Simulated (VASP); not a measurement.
**Re: single point with PBE**

Crystal: Re.

```xyz
2
Lattice="1.3876 -2.4033 0.0000 1.3876 2.4033 0.0000 0.0000 0.0000 4.4837" Properties=species:S:1:pos:R:3 pbc="T T T"
Re    1.3876   -0.8011    1.1209
Re    1.3876    0.8011    3.3628
```

| Property | Result |
| --- | --- |
| Program | VASP 6.6.1 |
| Task | single point |
| Functional | PBE |
| Potentials or basis | VASP PAW PBE potentials, release 64 (Re) |
| Cutoff | 600 eV |
| k mesh | 14 × 14 × 8 |
| Occupations | fermi-dirac, width 0.05 eV |
| Spin | no spin polarisation |
| Dipole correction | no |
| Further INCAR settings | ALGO = Normal; EDIFF = 1e-06; NBANDS = 14 |

* Pressure: -0.4 GPa
* Band gap on the k mesh: zero (bands 7 and 8 overlap by 3.19 eV)

Stress tensor (GPa, compression positive):
```
-0.53  0.00  0.00
 0.00 -0.53  0.00
 0.00  0.00 -0.11
```

Levels at points of the mesh, in eV from the Fermi level:
```
           k point  band 4  band 5  band 6  band 7  band 8  band 9  band 10  band 11
(0.00, 0.00, 0.00)   -1.51   -1.51   -0.70   -0.70    0.21    0.21     0.60     3.31
(0.50, 0.00, 0.00)   -1.86   -1.70   -1.33   -0.57    3.90    4.28     4.41     5.94
(0.00, 0.00, 0.50)   -2.31   -1.64   -1.64   -1.64   -1.64    2.51     2.51     2.51
(0.50, 0.00, 0.50)   -3.97    0.42    0.42    0.92    0.92    4.20     4.20     4.69
```

Wall time 43 s on 1 thread of Intel Xeon 8481C, on a shared host, peak memory 0.2 GiB.

Caveat: spin-orbit coupling is left out, which moves the levels of the heavy elements.
